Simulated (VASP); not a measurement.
# ZrS2 in VASP: single point with PBEsol+D4

Aim: the single point of ZrS2 with PBEsol+D4.

All numbers are computed with VASP 6.6.1; they aren't measurements. Logs are shortened: lines on timing, memory, paths and dates and some standing lists are left out, and cuts for length are marked.

## 1. The cell of the first run

The cell holds a slab with vacuum, 9 atoms: a = 6.261 Å, b = 6.261 Å, c = 24.240 Å, α = 90.00°, β = 90.00°, γ = 120.00°.

## 2. Single point, PBEsol+D4

File INCAR:

```
SYSTEM = ZrS2
  PREC = Accurate
  ENCUT = 400
  EDIFF = 1E-6
  ISMEAR = 0
  SIGMA = 0.04
  LREAL = .FALSE.
  LASPH = .TRUE.
  NELM = 120
  ALGO = Normal
  ISIF = 2
  LWAVE = .FALSE.
  LCHARG = .FALSE.
  LDIPOL = .TRUE.
  IDIPOL = 3
  DIPOL = 0.5 0.5 0.629
  GGA = PS
  IVDW = 13
  NBANDS = 46
  GGA_COMPAT = .FALSE.
  NELMDL = -8
```

File KPOINTS:

```
Automatic mesh
0
G
  6 6 1
  0 0 0
```

File POSCAR:

```
ZrS2
1.0
    6.2614756895      0.0000000000      0.0000000000
   -3.1307378447      5.4225970123      0.0000000000
    0.0000000000      0.0000000000     24.2400000000
S Zr
6 3
Direct
    0.6666670000      0.6666670000      0.5690094261
    0.3346278990      0.9975509715      0.5689986624
    1.0037403333      0.3346023330      0.5689964473
    0.3353551433      0.3315774886      0.6888859752
    0.9999680585      0.6659184758      0.6888840390
    0.6696980518      1.0013214788      0.6888862293
    0.3350017572      0.6662726909      0.6299601842
    0.0016701822     -0.0003899651      0.6286201352
    0.6683341058      0.3329366605      0.6281842931
```

Potentials or basis: VASP PAW PBE potentials, release 64 (S, Zr_sv).

Launch:

```
cat potpaw_PBE.64/S/POTCAR potpaw_PBE.64/Zr_sv/POTCAR > POTCAR
mpirun -np 1 vasp_std > vasp.out
```

OUTCAR:

```text
SYSTEM = ZrS2
   PREC = Accurate
   ENCUT = 400
   EDIFF = 1E-6
   ISMEAR = 0
   LREAL = .FALSE.
   LASPH = .TRUE.
   NELM = 120
   ISIF = 2
   GGA = PS
   IVDW = 13
   NELMDL = -8

 ion  position               nearest neighbor table
   1  0.667  0.667  0.569-   9 2.54   8 2.54   7 2.55
   2  0.335  0.998  0.569-   9 2.54   8 2.54   7 2.55
   3  0.004  0.335  0.569-   9 2.54   8 2.54   7 2.55
   4  0.335  0.332  0.689-   7 2.54   8 2.55   9 2.55
   5  1.000  0.666  0.689-   7 2.54   8 2.55   9 2.55
   6  0.670  0.001  0.689-   7 2.54   8 2.55   9 2.55
   7  0.335  0.666  0.630-   5 2.54   4 2.54   6 2.54   1 2.55   2 2.55   3 2.55   8 3.62   8 3.62
                             8 3.62   9 3.62   9 3.62   9 3.62
   8  0.002  1.000  0.629-   1 2.54   3 2.54   2 2.54   4 2.55   6 2.55   5 2.55   9 3.62   9 3.62
                             9 3.62   7 3.62   7 3.62   7 3.62
   9  0.668  0.333  0.628-   1 2.54   2 2.54   3 2.54   6 2.55   4 2.55   5 2.55   8 3.62   8 3.62
                             8 3.62   7 3.62   7 3.62   7 3.62

  LATTYP: Found a hexagonal cell.
 ALAT       =     6.2614756895
 C/A-ratio  =     3.8712918810

  Lattice vectors:

 A1 = (   6.2614756895,   0.0000000000,   0.0000000000)
 A2 = (  -3.1307378447,   5.4225970123,   0.0000000000)
 A3 = (   0.0000000000,   0.0000000000,  24.2400000000)

Analysis of symmetry for initial positions (statically):
=====================================================================
 Subroutine PRICEL returns:
 Original cell was already a primitive cell.

 Routine SETGRP: Setting up the symmetry group for a
 hexagonal supercell.

 Subroutine GETGRP returns: Found  1 space group operations
 (whereof  1 operations were pure point group operations)
 out of a pool of 24 trial point group operations.

The static configuration has the point symmetry C_1 .

Analysis of symmetry for dynamics (positions and initial velocities):
=====================================================================
 Subroutine PRICEL returns:
 Original cell was already a primitive cell.

 Routine SETGRP: Setting up the symmetry group for a
 hexagonal supercell.

 Subroutine GETGRP returns: Found  1 space group operations
 (whereof  1 operations were pure point group operations)
 out of a pool of 24 trial point group operations.

The dynamic configuration has the point symmetry C_1 .

 Subroutine INISYM returns: Found  1 space group operations
 (whereof  1 operations are pure point group operations),
 and found     1 'primitive' translations

----------------------------------------------------------------------------------------

                                     Primitive cell

  volume of cell :     823.0319

  direct lattice vectors                    reciprocal lattice vectors
     6.261475690  0.000000000  0.000000000     0.159706761  0.092206741  0.000000000
    -3.130737845  5.422597012  0.000000000     0.000000000  0.184413483  0.000000000
     0.000000000  0.000000000 24.240000000     0.000000000  0.000000000  0.041254125

  length of vectors
     6.261475690  6.261475689 24.240000000     0.184413483  0.184413483  0.041254125

  position of ions in fractional coordinates (direct lattice)
     0.666667000  0.666667000  0.569009426
     0.334627899  0.997550971  0.568998662
     0.003740333  0.334602333  0.568996447
     0.335355143  0.331577489  0.688885975
     0.999968059  0.665918476  0.688884039
     0.669698052  0.001321479  0.688886229
     0.335001757  0.666272691  0.629960184
     0.001670182  0.999610035  0.628620135
     0.668334106  0.332936661  0.628184293

  ion indices of the primitive-cell ions
   primitive index   ion index
                 1           1
                 2           2
                 3           3
                 4           4
                 5           5
                 6           6
                 7           7
                 8           8
                 9           9

----------------------------------------------------------------------------------------

 KPOINTS: Automatic mesh

Automatic generation of k-mesh.
 Grid dimensions read from file:
 generate k-points for:    6    6    1

 Generating k-lattice:

  Cartesian coordinates                     Fractional coordinates (reciprocal lattice)
     0.026617793  0.015367790  0.000000000     0.166666667  0.000000000  0.000000000
     0.000000000  0.030735580  0.000000000     0.000000000  0.166666667  0.000000000
     0.000000000  0.000000000  0.041254125     0.000000000  0.000000000  1.000000000

  Length of vectors
     0.030735580  0.030735580  0.041254125

  Shift w.r.t. Gamma in fractional coordinates (k-lattice)
     0.000000000  0.000000000  0.000000000

 Subroutine IBZKPT returns following result:
 ===========================================

 Found     20 irreducible k-points:

 Following reciprocal coordinates:
            Coordinates               Weight
  0.000000  0.000000  0.000000      1.000000
  0.166667  0.000000  0.000000      2.000000
  0.000000  0.166667  0.000000      2.000000
 -0.166667  0.166667  0.000000      2.000000
  0.333333  0.000000  0.000000      2.000000
  0.000000  0.333333  0.000000      2.000000
[... 12 lines left out ...]
  0.500000 -0.166667  0.000000      2.000000
  0.333333  0.333333  0.000000      2.000000
   k-points           NKPTS =     20   k-points in BZ     NKDIM =     20   number of bands    NBANDS=     46
   number of dos      NEDOS =    301   number of ions     NIONS =      9
   total plane-waves  NPLWV = 282240
   dimension x,y,z NGX =    42 NGY =   42 NGZ =  160
   dimension x,y,z NGXF=    84 NGYF=   84 NGZF=  320
   ions per type =               6   3
   NGX,Y,Z   is equivalent  to a cutoff of  11.15, 11.15, 10.97 a.u.
   NGXF,Y,Z  is equivalent  to a cutoff of  22.30, 22.30, 21.95 a.u.
 SYSTEM =  ZrS2
   PREC   = accura    normal or accurate (medium, high low for compatibility)
   ISTART =      0    job   : 0-new  1-cont  2-samecut
   ICHARG =      2    charge: 1-file 2-atom 10-const
   ISPIN  =      1    spin polarized calculation?
   LNONCOLLINEAR =      F non collinear calculations
   LSORBIT =      F    spin-orbit coupling
   LASPH  =      T    aspherical Exc in radial PAW
   ENCUT  =  400.0 eV  29.40 Ry    5.42 a.u.  10.21 10.21 39.53*2*pi/ulx,y,z
   NELM   =    120;   NELMIN=  2; NELMDL= -8     # of ELM steps
   EDIFF  = 0.1E-05   stopping-criterion for ELM
   LREAL  =      F    real-space projection
   EDIFFG = 0.1E-04   stopping-criterion for IOM
   NSW    =      0    number of steps for IOM
   IBRION =     -1    ionic relax: 0-MD 1-quasi-New 2-CG
   NFREE  =      0    steps in history (QN), initial steepest desc. (CG)
   ISIF   =      2    stress and relaxation
   ISYM   =      2    0-nonsym 1-usesym 2-fastsym
   POTIM  = 0.5000    time-step for ionic-motion
   TEBEG  =    0.0;   TEEND  =   0.0 temperature during run
   PSTRESS=    0.0 pullay stress
   NELECT =      72.0000    total number of electrons
   NUPDOWN=      -1.0000    fix difference up-down
   EMIN   =  10.00;   EMAX   =-10.00  energy-range for DOS
   EFERMI =   0.00;   METHOD = LEGACY
   ISMEAR =     0;   SIGMA  =   0.04  broadening in eV -4-tet -1-fermi 0-gaus
   EFERMI_NEDOS =   21; number of points for ismear=-14 and -15
   IALGO  =     38    algorithm
   IMIX   =      4    mixing-type and parameters
     AMIX     =   0.40;   BMIX     =  1.00
     AMIX_MAG =   1.60;   BMIX_MAG =  1.00
  volume/ion in A,a.u.               =      91.45       617.12
  Fermi-wavevector in a.u.,A,eV,Ry     =   0.726742  1.373343  7.185966  0.528154
  Thomas-Fermi vector in A             =   1.817791
   LORBIT       =      0    0 simple, 1 ext, 2 COOP (PROOUT), +10 PAW based schemes
   GGA     = PS    functional components
   LHFCALC =     F    Hartree Fock is set to
   AEXX    =    0.0000 exact exchange contribution
   IVDW    =    13    specifies the selected vdW correction
   LEPSILON=     F    determine dielectric tensor
   LRPA    =     F    only Hartree local field effects (RPA)
 non-spin polarized calculation
 Gauss-broadening in eV      SIGMA  =   0.04
  energy-cutoff  :      400.00
  volume of cell :      823.03
 maximum number of plane-waves:     14964
 NGX is ok and might be reduce to    42
   NGX = 21   NGY = 21   NGZ = 79

 dipolmoment           0.000000      0.000000     -0.000003 electrons x Angstroem

 number of electron      71.9999998 magnetization

 dipolmoment           0.000000      0.000000      0.000623 electrons x Angstroem

 Free energy of the ion-electron system (eV)
  ---------------------------------------------------
  ext. energy  EPLUGINS =         0.00000000
  ---------------------------------------------------
  free energy    TOTEN  =       -67.54932329 eV

  energy without entropy =      -67.54932329  energy(sigma->0) =      -67.54932329

 E-fermi :  -3.3315     XC(G=0):  -2.7610

 val. band max:       -3.6504841414   @ k =   0.0000   0.0000   0.0000
 cond. band min:      -2.6645570687   @ k =   0.5000   0.5000   0.0000
 fundamental gap:      0.9859270728
 Fermi energy:        -3.3314643235

 k-point     1 :       0.0000    0.0000    0.0000
  band No.  band energies     occupation
      1     -52.3319      2.00000
      2     -52.3069      2.00000
      3     -52.3022      2.00000
      4     -30.4979      2.00000
      5     -30.4979      2.00000
      6     -30.4945      2.00000
[... 38 lines left out ...]
     45      -0.4783      0.00000
     46       1.6655      0.00000

 k-point     2 :       0.1667    0.0000    0.0000
  band No.  band energies     occupation
      1     -52.3298      2.00000
      2     -52.3080      2.00000
      3     -52.3032      2.00000
      4     -30.5466      2.00000
      5     -30.5327      2.00000
      6     -30.4540      2.00000
[... 874 lines left out ...]
 k-point    20 :       0.3333    0.3333    0.0000
  band No.  band energies     occupation
      1     -52.3162      2.00000
      2     -52.3155      2.00000
      3     -52.3093      2.00000
      4     -30.5199      2.00000
      5     -30.5175      2.00000
      6     -30.5173      2.00000
[... 38 lines left out ...]
     45      -0.1489      0.00000
     46       1.6497      0.00000

------------------------ aborting loop because EDIFF is reached ----------------------------------------

 vacuum level on the upper side and lower side of the slab       (xc-potential included)        -0.074        -0.077

  DFT-D4 for vdW energy calculation

  Edisp (eV):   -0.91661

  FORCE on cell =-STRESS in cart. coord.  units (eV):
  Direction    XX          YY          ZZ          XY          YZ          ZX
  --------------------------------------------------------------------------------------
  -------------------------------------------------------------------------------------
  Total       0.30547     0.30643     0.11483     0.00006     0.00018     0.00084
  in kB       0.59465     0.59652     0.22354     0.00011     0.00035     0.00163
  external pressure =        0.47 kB  Pullay stress =        0.00 kB

 VOLUME and BASIS-vectors are now :
 -----------------------------------------------------------------------------
  energy-cutoff  :      400.00
  volume of cell :      823.03
      direct lattice vectors                 reciprocal lattice vectors
     6.261475690  0.000000000  0.000000000     0.159706761  0.092206741  0.000000000
    -3.130737845  5.422597012  0.000000000     0.000000000  0.184413483  0.000000000
     0.000000000  0.000000000 24.240000000     0.000000000  0.000000000  0.041254125

 POSITION                                       TOTAL-FORCE (eV/Angst)
 -----------------------------------------------------------------------------------
      2.08716      3.61507     13.79279         0.023773     -0.000799     -0.034309
     -1.02781      5.40932     13.79253        -0.011669      0.020611     -0.032066
     -1.02413      1.81441     13.79247        -0.012917     -0.019814     -0.031620
      1.06174      1.79801     16.69860         0.001926      0.001009      0.023825
      4.17646      3.61101     16.69855        -0.000165     -0.002002      0.024038
      4.18916      0.00717     16.69860        -0.001475      0.000977      0.023771
      0.01168      3.61293     15.27023        -0.000443     -0.000046     -0.004682
     -3.11906      5.42048     15.23775         0.000418      0.000257      0.008520
      3.14242      1.80538     15.22719         0.000552     -0.000193      0.022524
 -----------------------------------------------------------------------------------
    total drift:                                0.000205     -0.000078     -0.000931

  FREE ENERGIE OF THE ION-ELECTRON SYSTEM (eV)
  ---------------------------------------------------
  free  energy   TOTEN  =       -68.4659353202 eV

  energy  without entropy=      -68.4659353202  energy(sigma->0) =      -68.46593532

 vacuum level on the upper side and lower side of the slab         2.606         2.603
```

Run time: 15 min. Hardware: 1 thread of AMD EPYC 7R43 (Zen 3), shared host; peak memory 0.77 GiB.

Results:

* Free energy: -68.4659 eV
* Largest force: 0.042 eV/Å
* Band gap on the k mesh: 0.99 eV
* Dispersion energy per atom: -0.102 eV

Forces in eV/Å, atoms in the order of the input:
```
S    0.024 -0.001 -0.034
S   -0.012  0.021 -0.032
S   -0.013 -0.020 -0.032
S    0.002  0.001  0.024
S    0.000 -0.002  0.024
S   -0.001  0.001  0.024
Zr   0.000  0.000 -0.005
Zr   0.000  0.000  0.009
Zr   0.001  0.000  0.023
```

Caveat: the PAW data sets were made with another functional, which shifts forces and pressure a little.
